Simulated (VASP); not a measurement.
A run of VASP 6.6.1 is set up as follows.

The input INCAR:

```
SYSTEM = Sn8O15
ALGO = Normal ; EDIFF = 1E-6
ENCUT = 520 ; GGA = PE
GGA_COMPAT = .FALSE. ; ISIF = 2
ISMEAR = -1 ; ISPIN = 2
LASPH = .TRUE. ; LCHARG = .TRUE.
LELF = .TRUE. ; LORBIT = 11
LREAL = .FALSE. ; LVHAR = .TRUE.
LWAVE = .FALSE. ; MAGMOM = 0.01 0.02 0.02 0.02 0.02 0.02 0.03 0.05 0.02 0.06 0.02 0.07 0.01 0.02 0.01 0 0.02 0.05 0.02 0.05 0.01 0.01 0.01
NBANDS = 122 ; NELECT = 203.0
NELM = 200 ; NUPDOWN = 1.0
PREC = Accurate ; SIGMA = 0.01
```

The input KPOINTS:

```
k-points
0
G
  1 1 1
  0 0 0
```

File POSCAR:

```
Sn8O15
1.0
    4.8274600320      4.8274600320      0.0000000000
   -4.8274600320      4.8274600320      0.0000000000
    0.0000000000      0.0000000000      6.4759066843
Sn O
8 15
Direct
    0.0128173526      0.4990014703      0.2665469771
    0.5014486535      0.0003669081      0.2476433969
    0.0028032794     -0.0006144243     -0.0007447105
    0.5005359654      0.5005746299      0.0003462545
   -0.0166747456      0.5004334911      0.7554836560
    0.5017926500      0.0000562457      0.7508392369
   -0.0002292452      0.0001309278      0.4974203833
    0.4740750417      0.5001059075      0.5005671064
    0.0013325670      0.8082545719      0.2504085451
    0.5002103663      0.3018932291      0.2422245200
    0.0033369656      0.1899402434      0.2493826008
    0.4958423275      0.6984304740      0.2436917833
    0.3063457074      0.0004454800     -0.0012402888
    0.8090886947      0.5016484981      0.0130519555
    0.1929332716      0.4994502766     -0.0079754525
    0.6978942853      0.0002623012     -0.0004183807
    0.0043674591      0.8069182987      0.7463330482
    0.5049274444      0.3022312171      0.7571291553
    0.0033464075      0.1936806953      0.7465569378
    0.5033095548      0.6981491667      0.7574469527
    0.3076466300      0.0015562927      0.4995449369
    0.7895681149      0.5028576602      0.5086257332
    0.6939867602     -0.0005868153      0.4989244444
```

Potentials or basis: VASP PAW PBE potentials, release 64 (Sn_d, O).

Run with:

```bash
$ cat potpaw_PBE.64/Sn_d/POTCAR potpaw_PBE.64/O/POTCAR > POTCAR
$ mpirun -np 1 vasp_gam > vasp.out
```

(1) Estimate the largest force.

Results:

(1) 1.606 eV/Å.

Caveat: the k points lie up to 0.97 Å⁻¹ apart, too coarse for converged energies, forces and pressures; the cell carries a net charge on a neutralising background, which shifts energy and pressure; the total moment is fixed, so each spin has its own Fermi level and the state may be an excited one.

Time and hardware: the PBE single point behind this (23 atoms in its input) needed 3.4 min on one MPI rank of Intel Xeon (Emerald Rapids). The host was shared, so the time is rough.
